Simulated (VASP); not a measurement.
VWC2, 4 atoms in the cell. The structure is trigonal, space group R-3m (No. 166). The conventional cell has a = 3.054 Å, b = 3.054 Å, c = 14.900 Å, α = 90.00°, β = 90.00°, γ = 120.00°. Within 2.9 Å of W (site symmetry -3m) lie 6 C at 2.19 Å. Within 2.8 Å of V (site symmetry -3m) lie 6 C at 2.13 Å. C (site symmetry 3m) has 3 V at 2.13 Å and 3 W at 2.19 Å within 2.8 Å. 

* Program: VASP 6.6.1
* Task: single point
* Functional: r2SCAN
* Potentials or basis: VASP PAW PBE potentials, release 64 (W_sv, V_sv, C)
* Cutoff: 520 eV
* k mesh: 10 × 10 × 10
* Occupations: fermi-dirac, width 0.05 eV
* Spin: collinear spin, ferromagnetic start
* Starting moments: [0.0, 2.0, 0.0, 0.0] μB
* Dipole correction: no
* Further INCAR settings: ALGO = Normal; EDIFF = 1e-06; NBANDS = 30

Potentials or basis: VASP PAW PBE potentials, release 64 (W_sv, V_sv, C).

Run with:

```sh
$ cat potpaw_PBE.64/W_sv/POTCAR potpaw_PBE.64/V_sv/POTCAR potpaw_PBE.64/C/POTCAR > POTCAR
$ cp INCAR.step1 INCAR
$ mpirun -np 1 vasp_std > vasp.out
$ cp INCAR.step2 INCAR
$ mpirun -np 1 vasp_std > vasp.out
```

Hardware: 1 thread of AMD EPYC (Zen 4), with other jobs on the host.

Task: How long does it take, and how much memory?

Result: It took 45 min on 1 thread of AMD EPYC (Zen 4) (shared host), peak memory 0.44 GiB. Counts: k points 116.
